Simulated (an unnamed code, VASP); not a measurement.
## One calculation of Si2Bi, two programs

```
Si Bi
1.0
     4.00595    0.00000    0.00000
    -2.00298    3.46926    0.00000
     0.00000    0.00000    8.92147
Si Bi
4 2
Cartesian
  0.0000 2.3128 7.6108
  2.0030 1.1564 3.1501
  2.0030 1.1564 1.3106
  0.0000 2.3128 5.7714
  0.0000 0.0000 0.0000
  0.0000 0.0000 4.4607
```

Alike in both runs: task relaxation of cell and atoms; functional PBE; k mesh 6 × 6 × 2; occupations gaussian, width 0.1 eV; no spin polarisation.

|  | VASP | unnamed code |
| --- | --- | --- |
| version | VASP 6.6.1 | unnamed code |
| potentials or method | VASP PAW PBE potentials, release 64 (Si, Bi_d), cutoff 600 eV | scalar-relativistic, plane waves, PAW |
| valence electrons in the cell | 46 | 46 |

VASP gave:

| Quantity | Value |
| --- | --- |
| gap on the k mesh at the Fermi level, each at its own relaxed structure (eV) | none |
| relaxed volume (Å³/atom) | 28.49 |
| relaxed length of the cell vector where the two differ most in proportion (Å) | 4.416 |

What did the unnamed code give for the same quantities?

gap on the k mesh at the Fermi level, each at its own relaxed structure (eV): none; relaxed volume (Å³/atom): 28.51; relaxed length of the cell vector where the two differ most in proportion (Å): 4.418.

A gap of «none» marks a metal or a gap that the smearing closes.

Spin-orbit coupling is off throughout. Noted on VASP's run: the volume moved by over 15 %.

Time and hardware:

- unnamed code: 58 s of wall time on 1 thread of an Intel Xeon Platinum 8259CL (Skylake/Cascade Lake), started by `dft run input.yaml --threads 1 --pin off --max-ram 2560MiB --backend cpu --events-out ev --progress --plain --runs-dir out`.

Each run was timed once on a host shared with other jobs, which can slow it. The unnamed code's time covers its whole relaxation, of 10 steps. The unnamed code was a development build. These times show the scale of the cost.
